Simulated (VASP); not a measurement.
CsPbCl3, 5 atoms in the cell. It takes space group Pm-3m (No. 221, cubic). Conventional cell: a = 5.195 Å, b = 5.195 Å, c = 5.195 Å, α = 90.00°, β = 90.00°, γ = 90.00°. Pb (site symmetry m-3m) has 6 Cl at 2.60 Å within 3.4 Å. Within 4.8 Å of Cs (site symmetry m-3m) lie 12 Cl at 3.67 Å and 8 Pb at 4.50 Å. Within 3.4 Å of Cl (site symmetry 4/mmm) lie 2 Pb at 2.60 Å. 

| Item | Value |
| --- | --- |
| Program | VASP 6.6.1 |
| Task | single point |
| Functional | PBEsol |
| Potentials or basis | VASP PAW PBE potentials, release 64 (Pb_d, Cs_sv, Cl) |
| Cutoff | 520 eV |
| k mesh | 5 × 5 × 5 |
| Occupations | fermi-dirac, width 0.05 eV |
| Spin | no spin polarisation |
| Dipole correction | no |
| Further INCAR settings | ALGO = Normal; EDIFF = 1e-06; NBANDS = 30 |

Potentials or basis: VASP PAW PBE potentials, release 64 (Pb_d, Cs_sv, Cl).

Command:

```bash
$ cat potpaw_PBE.64/Pb_d/POTCAR potpaw_PBE.64/Cs_sv/POTCAR potpaw_PBE.64/Cl/POTCAR > POTCAR
$ mpirun -np 1 vasp_std > vasp.out
```

Hardware: 1 thread of AMD EPYC 7R43 64-Core Processor (Zen 3) (shared host).

Task: How long does it take, and how much memory?

Result: It took 39 s on 1 thread of AMD EPYC 7R43 64-Core Processor (Zen 3), on a shared host, peak memory 0.22 GiB. Counts: scf iterations 13, k points 10.
